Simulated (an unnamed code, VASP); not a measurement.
Al3Cu in VASP and in the unnamed code

POSCAR

```
Al3Cu
1.0
    2.8029787992      0.0000000000      0.0000000000
    0.0000000000      2.8029787992      0.0000000000
    0.0000000000      0.0000000000      7.6757986744
Al Cu
3 1
Direct
    0.0000000000      0.0000000000      0.5000000000
    0.5000000000      0.5000000000      0.2227835996
    0.5000000000      0.5000000000      0.7772164004
    0.0000000000      0.0000000000      0.0000000000
```

INCAR.step1

```
PREC     = Accurate       # precision mode
ENCUT    = 520            # plane-wave cutoff, eV
ISMEAR   = 0              # smearing method
SIGMA    = 0.1            # smearing width, eV
LREAL    = F              # projectors in reciprocal space
LASPH    = T              # aspherical terms in the spheres
NELM     = 60             # most SCF steps
NBANDS   = 18             # bands
GGA      = PE             # functional
ALGO     = Normal         # electronic algorithm
EDIFF    = 1E-4           # SCF threshold, eV
LWAVE    = T              # write WAVECAR
LCHARG   = F              # write CHGCAR
```

INCAR.step2

```
PREC     = Accurate       # precision mode
ENCUT    = 520            # plane-wave cutoff, eV
EDIFF    = 1E-6           # SCF threshold, eV
ISMEAR   = 0              # smearing method
SIGMA    = 0.1            # smearing width, eV
LREAL    = F              # projectors in reciprocal space
LASPH    = T              # aspherical terms in the spheres
NELM     = 60             # most SCF steps
ALGO     = Normal         # electronic algorithm
ISIF     = 2              # what is computed and relaxed
LWAVE    = F              # write WAVECAR
LCHARG   = F              # write CHGCAR
METAGGA  = R2SCAN         # meta-GGA
LMIXTAU  = T            
NBANDS   = 18             # bands
ISTART   = 1
```

File KPOINTS:

```
regular mesh
0
Gamma
  16 16 6
```

Input for the unnamed code:

```yaml
crystal:
  lattice:
    - [2.8029787992, 0.0, 0.0]
    - [0.0, 2.8029787992, 0.0]
    - [0.0, 0.0, 7.6757986744]
  atoms:
    - { symbol: Al, position: [0.0, 0.0, 0.5] }
    - { symbol: Al, position: [0.5, 0.5, 0.2227835996] }
    - { symbol: Al, position: [0.5, 0.5, 0.7772164004] }
    - { symbol: Cu, position: [0.0, 0.0, 0.0] }
basis:
  ecutwfc: 500
kpoints:
  mp_grid: { grid: [16, 16, 6] }
  band_path:
    path:
      - [[0.0, 0.0, 0.0], [0.0, 0.5, 0.0], [0.5, 0.5, 0.0], [0.0, 0.0, 0.0], [0.0, 0.0, 0.5], [0.0, 0.5, 0.5], [0.5, 0.5, 0.5], [0.0, 0.0, 0.5]]
      - [[0.0, 0.5, 0.0], [0.0, 0.5, 0.5]]
      - [[0.5, 0.5, 0.0], [0.5, 0.5, 0.5]]
    npoints: 14
hamiltonian:
  xc: r2scan
scf:
  occupations: { method: gaussian, width: 0.1 }
  n_extra_bands: 10
output:
  forces: true
  stress: true
  eigenvalues: true
  populations: true
  dos: { projected: true, de: 0.02, nscf_kmesh: { grid: [24, 24, 9] } }
  bader: true
  write_density: true
  write_potential: true
  elf: true
  volumetric_format: npy
```

Alike in both runs: task single point; functional r2SCAN; k mesh 16 × 16 × 6; occupations gaussian, width 0.1 eV; no spin polarisation.

```csv
,VASP,unnamed code
version,VASP 6.6.1,unnamed code
potentials or method,"VASP PAW PBE potentials, release 64 (Al, Cu), cutoff 520 eV","scalar-relativistic, plane waves, PAW"
valence electrons in the cell,20,28
```

|  | VASP | unnamed code | unnamed code less VASP |
| --- | --- | --- | --- |
| gap on the k mesh at the Fermi level (eV) | none | none | - |
| pressure (GPa) | -3.5 | -3.3 | +0.17 |
| traceless stress, the component that is largest in VASP (GPa) | 0.07 | 0.06 | -0.010 |
| rms of the force components (eV/Å) | 0.019 | 0.027 | +0.0077 |

VASP's potentials were made for PBE, not for r2SCAN. Atom by atom the forces differ by 0.008 eV/Å (rms over components). A gap of «none» marks a metal or a gap that the smearing closes. VASP's potentials hold 20 valence electrons a cell and the unnamed code's 28, so a difference there can come from the potentials and not from the codes.

Run times:

- unnamed code: 144 s of wall time on 1 thread of an Intel Xeon Platinum 8259CL (Skylake/Cascade Lake), started by `dft run input.yaml --threads 1 --pin off --max-ram 2560MiB --backend cpu --events-out ev --progress --plain --runs-dir out`.

Each run was timed once on a shared host, so it is rough. A time includes anything else that the run computed. The unnamed code was a development build.
